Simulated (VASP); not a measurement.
## Cr: single point with PBEsol

Cr:

```xyz
2
Lattice="1.1471 -2.4670 0.0000 1.1471 2.4670 0.0000 0.0000 0.0000 4.0643" Properties=species:S:1:pos:R:3 pbc="T T T"
Cr    1.1471   -1.8282    3.0482
Cr    1.1471    1.8282    1.0161
```

```json
{
 "Program": "VASP 6.6.1",
 "Task": "single point",
 "Functional": "PBEsol",
 "Potentials or basis": "VASP PAW PBE potentials, release 64 (Cr_sv)",
 "Cutoff": "700 eV",
 "k mesh": "11 × 11 × 6",
 "Occupations": "fermi-dirac, width 0.05 eV",
 "Spin": "collinear spin, ferromagnetic start",
 "Starting moments": "[1.5, 1.5] μB",
 "Fixed moment": "3 μB"
}
```

```json
{"Pressure": "11.5 GPa", "Largest force": "0.419 eV/Å", "Net moment": "3.00 μB per cell", "Site moments": "Cr +1.26 μB", "Valence electrons inside the program's atomic spheres": "Cr 11.86"}
```

Forces in eV/Å, atoms in the order of the input:
```
Cr   0.000  0.419  0.000
Cr   0.000 -0.419  0.000
```

Stress tensor (GPa, compression positive):
```
27.88  0.00  0.00
 0.00 -7.64  0.00
 0.00  0.00 14.39
```

It took 3.4 min on 1 thread of Intel(R) Xeon(R) Platinum 8259CL CPU @ 2.50GHz (Skylake/Cascade Lake), with other jobs on the host, peak memory 0.29 GiB.

Caveat: the stress differs along the axes, from -8 to 28 GPa; the PAW data sets were made with another functional, which shifts forces and pressure a little; the total moment is fixed, so each spin has its own Fermi level and the state may be an excited one.
